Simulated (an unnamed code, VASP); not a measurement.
# One calculation of InSe, two programs

```
Se In
1.0
     4.02661    0.00000    0.00000
    -2.01331    3.48715    0.00000
     0.00000    0.00000   28.27071
Se In
4 4
Direct
  0.00000 0.00000 0.15918
  0.00000 0.00000 0.34967
  0.00000 0.00000 0.47029
  0.00000 0.00000 0.66078
  0.66667 0.33333 0.20500
  0.66667 0.33333 0.30385
  0.33333 0.66667 0.51611
  0.33333 0.66667 0.61496
```

Alike in both runs: task single point; functional PBE; dispersion D3(BJ); k mesh 9 × 9 × 1; occupations gaussian, width 0.05 eV; no spin polarisation.

|  | VASP | unnamed code |
| --- | --- | --- |
| version | VASP 6.6.1 | unnamed code |
| potentials or method | VASP PAW PBE potentials, release 64 (Se, In_d) | scalar-relativistic, plane waves, PAW |
| plane-wave cutoff (eV) | 520 | 420 |
| valence electrons in the cell | 76 | 116 |

|  | VASP | unnamed code | unnamed code less VASP |
| --- | --- | --- | --- |
| gap on the k mesh at the Fermi level (eV) | 1.05 | 1.06 | +0.010 |
| least direct gap on the mesh (eV) | 1.11 | 1.12 | +0.009 |
| rms of the force components (eV/Å) | 0.037 | 0.040 | +0.0027 |

VASP's potentials hold 76 valence electrons a cell and the unnamed code's 116, so a difference there can come from the potentials and not from the codes.

Cost of the runs:

|  | VASP | unnamed code |
| --- | --- | --- |
| wall time | not given | 69 s |
| run on | 1 core | 1 thread |
| processor | Intel Xeon Platinum 8559C (Emerald Rapids) | AMD EPYC (Zen 3) |
| launch command | `mpirun -np 1 vasp_std > vasp.out` | `dft run input.yaml --threads 1 --pin off --max-ram 3072MiB --backend cpu --events-out ev --progress --plain --runs-dir out` |

Each time is that of a single run on a host shared with other jobs, which can slow it. A run may also have computed things that aren't shown. The unnamed code was a development build.
